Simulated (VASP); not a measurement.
Here is a VASP 6.6.1 calculation.

File INCAR:

```
SYSTEM = TaGe2
PREC     = Accurate       ! precision mode
ENCUT    = 410            ! plane-wave cutoff, eV
EDIFF    = 1E-6           ! SCF threshold, eV
ISMEAR   = 0              ! smearing method
SIGMA    = 0.1            ! smearing width, eV
LREAL    = .False.        ! projectors in reciprocal space
LASPH    = .True.         ! aspherical terms in the spheres
NELM     = 120            ! most SCF steps
ALGO     = Normal         ! electronic algorithm
ISIF     = 2              ! what is computed and relaxed
LWAVE    = .False.        ! write WAVECAR
LCHARG   = .True.         ! write CHGCAR
LDIPOL   = .True.       
IDIPOL   = 3            
DIPOL    = 0.5 0.5 0.294
GGA      = PE             ! functional
LELF     = .True.         ! ELF
LVHAR    = .True.       
LVACPOTAV= .True.       
NBANDS   = 26             ! bands
GGA_COMPAT= .False.      
NELMDL   = -8
```

Contents of KPOINTS:

```
Automatic mesh
0
Gamma
  6 6 1
  0 0 0
```

The input POSCAR:

```
TaGe2
1.0
    3.4905484422      0.0000000025      0.0000000000
   -1.7452742233      3.0229036228      0.0000000000
    0.0000000000      0.0000000000     30.6451098400
Ta Ge
1 2
Direct
    0.0000000000      0.0000000000      0.2936847036
    0.6666666667      0.3333333333      0.3480914474
    0.3333333333      0.6666666667      0.2392779597
```

Potentials or basis: VASP PAW PBE potentials, release 64 (Ta_pv, Ge_d).

Command:

```sh
$ cat potpaw_PBE.64/Ta_pv/POTCAR potpaw_PBE.64/Ge_d/POTCAR > POTCAR
$ mpirun -np 1 vasp_std > vasp.out
```

Q: What does it give for the largest force?

A: 0.016 eV/Å.

Forces on the atoms (eV/Å):
```
Ta   0.000  0.000  0.000
Ge   0.000  0.000  0.016
Ge   0.000  0.000 -0.016
```

Run time: the PBE single point behind this (3 atoms in its input) took 53 s on one MPI rank of Intel Xeon 6975P-C (Granite Rapids). The host was shared, so the time is rough.
